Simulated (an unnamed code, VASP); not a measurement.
# Ta in VASP and in the unnamed code

The input INCAR:

```
SYSTEM = Ta
  ALGO = Fast
  DIPOL = 0.5 0.5 0.500
  EDIFF = 1E-6
  ENCUT = 520
  GGA = PE
  IDIPOL = 3
  ISIF = 2
  ISMEAR = 0
  LASPH = .TRUE.
  LCHARG = .FALSE.
  LDIPOL = .TRUE.
  LREAL = .FALSE.
  LWAVE = .FALSE.
  NBANDS = 54
  NELM = 100
  PREC = Accurate
  SIGMA = 0.1
```

The input KPOINTS:

```
k-points
0
G
  12 8 1
  0 0 0
```

The input POSCAR:

```
Ta
1.0
    2.8743851347      0.0000000000      0.0000000000
    0.0000000000      4.6938512695      0.0000000000
    0.0000000000      0.0000000000     24.4849870289
Ta
8
Direct
    0.3333333333      0.5000000000      0.3063101480
    0.6666666667      0.0000000000      0.3616501057
    0.0000000000      0.5000000000      0.4169900634
    0.3333333333      0.0000000000      0.4723300211
    0.6666666667      0.5000000000      0.5276699789
    0.0000000000      0.0000000000      0.5830099366
    0.3333333333      0.5000000000      0.6383498943
    0.6666666667      0.0000000000      0.6936898520
```

Input for the unnamed code:

```yaml
crystal:
  lattice:
    - [2.8743851347, 0.0, 0.0]
    - [0.0, 4.6938512695, 0.0]
    - [0.0, 0.0, 24.4849870289]
  atoms:
    - { symbol: Ta, position: [0.3333333333, 0.5, 0.306310148] }
    - { symbol: Ta, position: [0.6666666667, 0.0, 0.3616501057] }
    - { symbol: Ta, position: [0.0, 0.5, 0.4169900634] }
    - { symbol: Ta, position: [0.3333333333, 0.0, 0.4723300211] }
    - { symbol: Ta, position: [0.6666666667, 0.5, 0.5276699789] }
    - { symbol: Ta, position: [0.0, 0.0, 0.5830099366] }
    - { symbol: Ta, position: [0.3333333333, 0.5, 0.6383498943] }
    - { symbol: Ta, position: [0.6666666667, 0.0, 0.693689852] }
basis:
  ecutwfc: 420
kpoints:
  mp_grid: { grid: [12, 8, 1] }
hamiltonian:
  xc: pbe
scf:
  occupations: { method: gaussian, width: 0.1 }
output:
  forces: true
  eigenvalues: true
efield:
  axis: 3
  dipole_correction: true
  ramp_width: 0.04
```

Alike in both runs: task single point; functional PBE; k mesh 12 × 8 × 1; occupations gaussian, width 0.1 eV; no spin polarisation.

|  | VASP | unnamed code |
| --- | --- | --- |
| version | VASP 6.6.1 | unnamed code |
| potentials or method | VASP PAW PBE potentials, release 64 (Ta_pv) | scalar-relativistic, plane waves, PAW |
| plane-wave cutoff (eV) | 520 | 420 |
| valence electrons in the cell | 88 | 104 |

The unnamed code gave:

```
gap on the k mesh at the Fermi level (eV) : none
rms of the force components (eV/Å)        : 0.470
```

Question: Estimate VASP's values.

Answer: gap on the k mesh at the Fermi level (eV): none; rms of the force components (eV/Å): 0.471.

Atom by atom the forces differ by 0.003 eV/Å (rms over components). A gap of «none» marks a metal or a gap that the smearing closes. VASP's potentials hold 88 valence electrons a cell and the unnamed code's 104, so a difference there can come from the potentials and not from the codes.

Neither program's run includes spin-orbit coupling.

Cost of the runs:

- unnamed code: 13 s of wall time on 4 threads of an Intel Xeon Platinum 8375C (Ice Lake), started by `dft run input.yaml --threads 4 --pin off --max-ram 9216MiB --backend cpu --events-out ev --progress --plain --runs-dir out`.

Each time is that of a single run on a host shared with other jobs, which can slow it. A run may also have computed things that aren't shown. The unnamed code was a development build.
